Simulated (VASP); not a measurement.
The system is InSb (zincblende type).

```
In Sb
1.0
     0.00000    2.80827    2.80827
     2.80827    0.00000    2.80827
     2.80827    2.80827    0.00000
In Sb
1 1
Direct
  0.00000 0.00000 0.00000
  0.25000 0.25000 0.25000
```

Base run:

* Program: VASP 6.6.1
* Functional: RPBE
* Potentials or basis: VASP PAW PBE potentials, release 64 (In_d, Sb)
* Cutoff: 500 eV
* k mesh: 11 × 11 × 11
* Occupations: fermi-dirac, width 0.05 eV
* Spin: no spin polarisation

Its results: band gap on the k mesh 0.26 eV (least direct gap 2.40 eV); pressure 62.9 GPa.

Task: The run is repeated on the same cell with these changes: functional from RPBE to PBEsol. What comes out?

Result: Band gap on the k mesh 0.14 eV (least direct gap 2.22 eV); pressure 55.1 GPa.

PBEsol binds more tightly than RPBE, so the same cell stands under less pressure.

Caveats: the cell stands under pressure; semilocal functionals underestimate gaps, and a narrow one can read as zero; the PAW data sets were made with another functional, which shifts forces and pressure a little; spin-orbit coupling is left out, which moves the levels of the heavy elements; an odd mesh through Γ misses points on the zone boundary, where band edges can lie.

Wall-clock times with 2 atoms in the input: RPBE single point, 24 s; PBEsol single point, 33 s. They ran on one MPI rank of Intel Xeon 8481C. Launch command: `mpirun -np 1 vasp_std > vasp.out`. Each time covers all that its run computed. The hosts were shared with other jobs, which can slow a run.
